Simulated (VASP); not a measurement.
# Ti (P2_1/m) in VASP: single point with LDA

Aim: the single point of Ti with LDA.

Program: VASP 6.6.1. These are calculated values, not measurements. Logs are shortened: lines on timing, memory, paths and dates and some standing lists are left out, and cuts for length are marked.

### 1 The cell of the first run

The structure is monoclinic, space group P2_1/m (No. 11). Conventional cell: a = 2.829 Å, b = 2.829 Å, c = 13.012 Å, α = 90.00°, β = 92.08°, γ = 90.00°. Ti (site symmetry m) has 17 Ti at 2.83 to 4.00 Å within 4.1 Å. Ti (site symmetry m) has 12 Ti at 2.83 Å within 3.7 Å. Within 3.7 Å of Ti (site symmetry m) lie 12 Ti at 2.83 Å.

### 2 Single point, LDA (the part above a cut slid along it)

INCAR reads:

```
PREC = Accurate
ENCUT = 550
EDIFF = 1E-6
ISMEAR = 0
SIGMA = 0.15
LREAL = F
LASPH = T
NELM = 300
ALGO = All
ISIF = 2
LWAVE = F
LCHARG = F
GGA = CA
NBANDS = 45
GGA_COMPAT = F
ISEARCH = 1
KPAR = 4
```

KPOINTS reads:

```
regular mesh
0
Gamma
  15 15 4
```

POSCAR reads:

```
Ti
1.0
   -2.0005340469     -2.0005340469      0.0000000000
    2.0005340469     -2.0005340469      0.0000000000
   -0.3334223411     -0.3334223411     13.0032042811
Ti
6
Direct
   -0.1410259729      0.0000000000      0.8461558372
    0.4871817881      0.5000000000      0.0769092716
   -0.0384597641      0.0000000000      0.2307585847
    0.4358986837      0.5000000000      0.3846078978
   -0.0897428685      0.0000000000      0.5384572109
    0.3846155793      0.5000000000      0.6923065241
```

Potentials or basis: VASP PAW LDA potentials, release 64 (Ti_sv).

Command:

```bash
> cat potpaw_LDA.64/Ti_sv/POTCAR > POTCAR
> mpirun -np 4 vasp_std > vasp.out
```

OUTCAR:

```text
PREC = Accurate
   ENCUT = 550
   EDIFF = 1E-6
   ISMEAR = 0
   LREAL = F
   LASPH = T
   NELM = 300
   ISIF = 2
   GGA = CA

 ion  position               nearest neighbor table
   1  0.859  0.000  0.846-   6 2.83   6 2.83   6 2.83   6 2.83
   2  0.487  0.500  0.077-   3 2.83   3 2.83   3 2.83   3 2.83
   3  0.962  0.000  0.231-   2 2.83   2 2.83   4 2.83   4 2.83   2 2.83   2 2.83   4 2.83   4 2.83

   4  0.436  0.500  0.385-   5 2.83   5 2.83   3 2.83   3 2.83   5 2.83   5 2.83   3 2.83   3 2.83

   5  0.910  0.000  0.538-   4 2.83   4 2.83   4 2.83   4 2.83   6 2.83   6 2.83   6 2.83   6 2.83

   6  0.385  0.500  0.692-   1 2.83   1 2.83   1 2.83   1 2.83   5 2.83   5 2.83   5 2.83   5 2.83

  LATTYP: Found a simple monoclinic cell.
 ALAT       =     2.8291823811
 B/A-ratio  =     1.0000000000
 C/A-ratio  =     4.5991205889
 COS(beta)  =    -0.0362388121

  Lattice vectors:

 A1 = (  -2.0005340469,  -2.0005340469,   0.0000000000)
 A2 = (  -2.0005340469,   2.0005340469,   0.0000000000)
 A3 = (   0.3334223411,   0.3334223411, -13.0032042811)

Analysis of symmetry for initial positions (statically):
=====================================================================
 Subroutine PRICEL returns:
 Original cell was already a primitive cell.

 Routine SETGRP: Setting up the symmetry group for a
 simple monoclinic supercell.

 Subroutine GETGRP returns: Found  4 space group operations
 (whereof  2 operations were pure point group operations)
 out of a pool of  4 trial point group operations.

The static configuration has the point symmetry C_1h.
 The point group associated with its full space group is C_2h.

Analysis of symmetry for dynamics (positions and initial velocities):
=====================================================================
 Subroutine PRICEL returns:
 Original cell was already a primitive cell.

 Routine SETGRP: Setting up the symmetry group for a
 simple monoclinic supercell.

 Subroutine GETGRP returns: Found  4 space group operations
 (whereof  2 operations were pure point group operations)
 out of a pool of  4 trial point group operations.

The dynamic configuration has the point symmetry C_1h.
 The point group associated with its full space group is C_2h.

 Subroutine INISYM returns: Found  4 space group operations
 (whereof  2 operations are pure point group operations),
 and found     1 'primitive' translations

----------------------------------------------------------------------------------------

[... 105 lines left out ...]
   NFREE  =      0    steps in history (QN), initial steepest desc. (CG)
   ISIF   =      2    stress and relaxation
   ISYM   =      2    0-nonsym 1-usesym 2-fastsym
   POTIM  = 0.5000    time-step for ionic-motion
   TEBEG  =    0.0;   TEEND  =   0.0 temperature during run
   PSTRESS=    0.0 pullay stress
   NELECT =      72.0000    total number of electrons
   NUPDOWN=      -1.0000    fix difference up-down
   EMIN   =  10.00;   EMAX   =-10.00  energy-range for DOS
   EFERMI =   0.00;   METHOD = LEGACY
   ISMEAR =     0;   SIGMA  =   0.15  broadening in eV -4-tet -1-fermi 0-gaus
   EFERMI_NEDOS =   21; number of points for ismear=-14 and -15
   IALGO  =     58    algorithm
   IMIX   =      4    mixing-type and parameters
     AMIX     =   0.40;   BMIX     =  1.00
     AMIX_MAG =   1.60;   BMIX_MAG =  1.00
  volume/ion in A,a.u.               =      17.35       117.06
  Fermi-wavevector in a.u.,A,eV,Ry     =   1.447866  2.736069 28.522093  2.096315
  Thomas-Fermi vector in A             =   2.565772
   LORBIT       =      0    0 simple, 1 ext, 2 COOP (PROOUT), +10 PAW based schemes
   GGA     = CA    functional components
   LHFCALC =     F    Hartree Fock is set to
   AEXX    =    0.0000 exact exchange contribution
   IVDW    =     0    specifies the selected vdW correction
   LEPSILON=     F    determine dielectric tensor
   LRPA    =     F    only Hartree local field effects (RPA)
 non-spin polarized calculation
 Gauss-broadening in eV      SIGMA  =   0.15
  energy-cutoff  :      550.00
  volume of cell :      104.08
 maximum number of plane-waves:      3079
 NGX is ok and might be reduce to    24

 number of electron      71.9999996 magnetization

 Free energy of the ion-electron system (eV)
  ---------------------------------------------------
  ext. energy  EPLUGINS =         0.00000000
  ---------------------------------------------------
  free energy    TOTEN  =       -50.56755796 eV

  energy without entropy =      -50.47643511  energy(sigma->0) =      -50.52199654

 E-fermi :   7.9572     XC(G=0): -11.7306

 val. band max:        7.9553968592   @ k =   0.4000   0.2000   0.0000
 cond. band min:       7.9589572174   @ k =   0.0000   0.4000   0.2500
 fundamental gap:      0.0035603582
 Fermi energy:         7.9571755900

 k-point     1 :       0.0000    0.0000    0.0000
  band No.  band energies     occupation
      1     -48.1237      2.00000
      2     -48.1179      2.00000
      3     -47.9139      2.00000
      4     -47.8566      2.00000
      5     -47.7853      2.00000
      6     -47.7238      2.00000
[... 1141 lines left out ...]
     44       8.9711      0.00000
     45       9.2898      0.00000

 [... further k-points ...]

------------------------ aborting loop because EDIFF is reached ----------------------------------------

  FORCE on cell =-STRESS in cart. coord.  units (eV):
  Direction    XX          YY          ZZ          XY          YZ          ZX
  --------------------------------------------------------------------------------------
  -------------------------------------------------------------------------------------
  Total       -3.2161098     -3.2161098     -3.5890962     -0.0240021      0.0953472      0.0953472
  in kB      -49.5072928    -49.5072928    -55.2488712     -0.3694773      1.4677309      1.4677308
  external PRESSURE =     -51.4211523 kB  Pullay stress =       0.0000000 kB

 VOLUME and BASIS-vectors are now :
 -----------------------------------------------------------------------------
  energy-cutoff  :      550.00
  volume of cell :      104.08
      direct lattice vectors                 reciprocal lattice vectors
    -2.000534047 -2.000534047  0.000000000    -0.249933262 -0.249933262 -0.012817354
     2.000534047 -2.000534047  0.000000000     0.249933262 -0.249933262  0.000000000
    -0.333422341 -0.333422341 13.003204281     0.000000000  0.000000000  0.076904121

 POSITION                                       TOTAL-FORCE (eV/Angst)
 -----------------------------------------------------------------------------------
     -2.00053     -2.00053     11.00274        -0.074278     -0.074278      0.340668
     -0.00000     -2.00053      1.00007         0.074278      0.074278     -0.340668
     -2.00053     -2.00053      3.00060        -0.025541     -0.025541     -0.421989
      0.00000     -2.00053      5.00114         0.009288      0.009288      0.003607
     -2.00053     -2.00053      7.00167        -0.009288     -0.009288     -0.003607
      0.00000     -2.00053      9.00220         0.025541      0.025541      0.421989
 -----------------------------------------------------------------------------------
    total drift:                                0.000011      0.000011      0.000053

  FREE ENERGIE OF THE ION-ELECTRON SYSTEM (eV)
  ---------------------------------------------------
  free  energy   TOTEN  =       -50.5675579567 eV

  energy  without entropy=      -50.4764341885  energy(sigma->0) =      -50.52199607
```

stdout:

```text
POSCAR found type information on POSCAR Ti
 POSCAR found :  1 types and       6 ions
 scaLAPACK will be used
 LDA part: xc-table for (Slater(with rela. corr.)+CA(PZ))
 , standard interpolation
[... 99 lines left out ...]
 gam= 0.849 g(H,U,f)=  0.688E-04 0.513E-04 0.466E-05 ort(H,U,f) = 0.456E-04-0.428E-04-0.296E-05
 gam= 0.849 trial= 0.171  step=  0.3023 mean=  0.1708
 gam= 0.691 g(H,U,f)=  0.546E-04 0.296E-04 0.205E-05 ort(H,U,f) = 0.145E-04-0.157E-04 0.745E-06
 gam= 0.691 trial= 0.184  step=  0.1009 mean=  0.1840
 gam= 1.453 g(H,U,f)=  0.456E-04 0.743E-04 0.538E-05 ort(H,U,f) = 0.297E-04-0.262E-04-0.320E-05
 gam= 1.453 trial= 0.176  step=  0.1197 mean=  0.1757
 gam= 0.478 g(H,U,f)=  0.438E-04 0.157E-04 0.500E-06 ort(H,U,f) = 0.113E-04-0.109E-04-0.167E-06
 gam= 0.478 trial= 0.1
```

Wall time 13 min (4 MPI ranks of AMD EPYC 9R45 (Zen 5), shared host); peak memory 1.9 GiB.

What came out:

```yaml
Free_energy: -50.5676 eV
Pressure: -5.1 GPa
Largest_force: 0.424 eV/Å
Band_gap_on_the_k_mesh: zero (bands 36 and 37 overlap by 0.70 eV)
```

Forces on the atoms (eV/Å):
```
Ti  -0.074 -0.074  0.341
Ti   0.074  0.074 -0.341
Ti  -0.026 -0.026 -0.422
Ti   0.009  0.009  0.004
Ti  -0.009 -0.009 -0.004
Ti   0.026  0.026  0.422
```

Levels at points of the mesh, in eV from the Fermi level:
| k point | band 32 | band 33 | band 34 | band 35 | band 36 | band 37 | band 38 | band 39 | band 40 | band 41 |
| --- | --- | --- | --- | --- | --- | --- | --- | --- | --- | --- |
| (0.00, 0.00, 0.00) | -1.51 | -1.06 | -0.57 | -0.37 | 0.18 | 0.71 | 0.98 | 0.99 | 1.35 | 1.39 |
| (0.00, 0.00, 0.50) | -1.55 | -0.99 | -0.52 | -0.46 | 0.24 | 0.69 | 1.01 | 1.01 | 1.28 | 1.31 |

Caveat: the cell differs from its parent crystal (the part above a cut slid along it); the cell stands under tension.
